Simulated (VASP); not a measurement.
PbO:

```
Pb O
1.0
     3.17937    0.00000    0.00000
     0.00000    3.17937    0.00000
     0.00000    0.00000    3.17937
Pb O
1 1
Cartesian
  0.0000 0.0000 0.0000
  1.5897 1.5897 1.5897
```

Base run:

| Property | Result |
| --- | --- |
| Program | VASP 6.6.1 |
| Functional | PBE |
| Potentials or basis | VASP PAW PBE potentials, release 64 (Pb_d, O) |
| Cutoff | 520 eV |
| k mesh | 6 × 6 × 6 |
| Occupations | gaussian, width 0.01 eV |
| Spin | no spin polarisation |

Its results: band gap on the k mesh 0.64 eV (least direct gap 0.76 eV); pressure 3.2 GPa.

**Question.** The run is repeated on the same cell with these changes: functional from PBE to HSE06; k mesh from 6 × 6 × 6 to 4 × 4 × 4. What comes out?

**Answer.** Band gap on the k mesh 0.39 eV; pressure -1.2 GPa.

Several settings changed at once.

Caveats: some runs use coarse meshes; the structure was generated, so it needn't be the stable form of PbO; spin-orbit coupling is left out, which moves the levels of the heavy elements; the cell stands under pressure (at least some runs); the PAW data sets were made with another functional, which shifts forces and pressure a little (at least some runs).

A k mesh can miss the band edges.

Wall times with 2 atoms in the input: PBE single point, 4.5 s; HSE06 single point, 2.9 min. They ran on one MPI rank of Intel Xeon 6975P-C (Granite Rapids). Launch command: `mpirun -np 1 vasp_std > vasp.out`. The times give a sense of scale, and aren't a controlled comparison. The hosts were shared with other jobs, which can slow a run.
